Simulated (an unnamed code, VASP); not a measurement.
One calculation of ZrH4, two programs

```
CELL_PARAMETERS angstrom
4.64079 0.00000 0.00000
0.00000 4.61952 0.00000
0.00000 0.00000 4.94244
ATOMIC_POSITIONS crystal
Zr 0.50000 0.00000 0.19259
Zr 0.50000 0.50000 0.69259
H 0.79106 0.49943 0.22023
H 0.20894 0.50057 0.22023
H 0.79106 0.00057 0.72023
H 0.20894 0.99943 0.72023
H 0.00000 0.00000 0.27915
H 0.00000 0.50000 0.77915
H 0.50000 0.00000 0.88118
H 0.50000 0.50000 0.38118
```

Alike in both runs: task relaxation of cell and atoms; functional PBE; k mesh 3 × 3 × 3; occupations gaussian, width 0.15 eV; no spin polarisation.

```csv
,VASP,unnamed code
version,VASP 6.6.1,unnamed code
potentials or method,"VASP PAW PBE potentials, release 64 (Zr_sv, H), cutoff 600 eV","scalar-relativistic, plane waves, PAW"
valence electrons in the cell,32,32
```

|  | VASP | unnamed code | unnamed code less VASP |
| --- | --- | --- | --- |
| gap on the k mesh at the Fermi level, each at its own relaxed structure (eV) | none | none | - |
| relaxed volume (Å³/atom) | 8.34 | 8.00 | -0.339 |
| relaxed length of the cell vector where the two differ most in proportion (Å) | 3.671 | 3.347 | -0.3245 |

A gap of «none» marks a metal or a gap that the smearing closes.

The k mesh is coarse, so the values compare programs but aren't converged. Noted on VASP's run: the volume moved by over 15 %.

Cost of the runs:

- unnamed code: 7.2 s of wall time on 1 thread of an AMD EPYC 9R45 (Zen 5), started by `dft run input.yaml --threads 1 --pin off --max-ram 2560MiB --backend cpu --events-out ev --progress --plain --runs-dir out`.

Each time is that of a single run on a host shared with other jobs, which can slow it. The unnamed code's time covers its whole relaxation, of 10 steps. The unnamed code was a development build.
